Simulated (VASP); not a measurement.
Wanted: the native input for a VASP 6.6.1 run.

```yaml
Task: G0W0 quasiparticle levels
Functional: PBE
Potentials_or_basis: VASP PAW PBE potentials, release 64 (Mg_GW, Se_GW)
Cutoff: 500 eV
k_mesh: 3 × 3 × 2
Occupations: gaussian, width 0.01 eV
Spin: no spin polarisation
Dipole_correction: no
GW_scheme: G0W0
GW_iterations: 1
Cutoff_of_the_response_function: 60
Frequency_points: 48
Empty_bands: 56
Further_INCAR_settings: ALGO = EVGW0; EDIFF = 1e-08; NBANDS = 64
```

Crystal: MgSe.

```
CELL_PARAMETERS angstrom
4.50291 0.00000 0.00000
-2.25146 3.89964 0.00000
0.00000 0.00000 5.59837
ATOMIC_POSITIONS crystal
Mg 0.33333 0.66667 0.25000
Mg 0.66667 0.33333 0.75000
Se 0.66667 0.33333 0.25000
Se 0.33333 0.66667 0.75000
```

The input as run:

POSCAR

```
MgSe
1.0
    4.5029132777      0.0000000000      0.0000000000
   -2.2514566388      3.8996372895      0.0000000000
    0.0000000000      0.0000000000      5.5983709520
Mg Se
2 2
Direct
    0.3333333333      0.6666666667      0.2500000000
    0.6666666667      0.3333333333      0.7500000000
    0.6666666667      0.3333333333      0.2500000000
    0.3333333333      0.6666666667      0.7500000000
```

INCAR.step1

```
  PREC = Accurate
  ENCUT = 500
  EDIFF = 1E-8
  ISMEAR = 0
  SIGMA = 0.01
  LREAL = F
  LASPH = T
  NELM = 60
  ALGO = Normal
  LWAVE = T
  LCHARG = F
  GGA = PE
```

INCAR.step2

```
  PREC = Accurate
  ENCUT = 500
  EDIFF = 1E-8
  ISMEAR = 0
  SIGMA = 0.01
  LREAL = F
  LASPH = T
  NELM = 1
  ALGO = Exact
  LWAVE = T
  LCHARG = F
  GGA = PE
  NBANDS = 64
  LOPTICS = T
  ISTART = 1
```

INCAR.step3

```
  PREC = Accurate
  ENCUT = 500
  EDIFF = 1E-8
  ISMEAR = 0
  SIGMA = 0.01
  LREAL = F
  LASPH = T
  ALGO = EVGW0
  LWAVE = F
  LCHARG = F
  GGA = PE
  NELMGW = 1
  NBANDS = 64
  ENCUTGW = 60
  NOMEGA = 48
  PRECFOCK = Fast
  ISTART = 1
  NBANDSGW = 16
```

KPOINTS

```
regular mesh
0
Gamma
  3 3 2
```

Potentials or basis: VASP PAW PBE potentials, release 64 (Mg_GW, Se_GW).

Run with:

```console
$ cat potpaw_PBE.64/Mg_GW/POTCAR potpaw_PBE.64/Se_GW/POTCAR > POTCAR
$ cp INCAR.step1 INCAR
$ mpirun -np 1 vasp_std > vasp.out
$ cp INCAR.step2 INCAR
$ mpirun -np 1 vasp_std > vasp.out
$ cp INCAR.step3 INCAR
$ mpirun -np 1 vasp_std > vasp.out
```

Results of the run:

* Band gap on the k mesh, mean-field level: 2.00 eV, direct
* Quasiparticle gap: 3.04 eV
* Least direct quasiparticle gap: 3.04 eV

Caveat: the k points lie up to 0.56 Å⁻¹ apart; bands, screening cutoff and mesh are small and nothing is extrapolated, so the quasiparticle values aren't converged.

Run time: 3.8 min on 1 thread of Intel Xeon 6975P-C (shared host), peak memory 1.1 GiB.
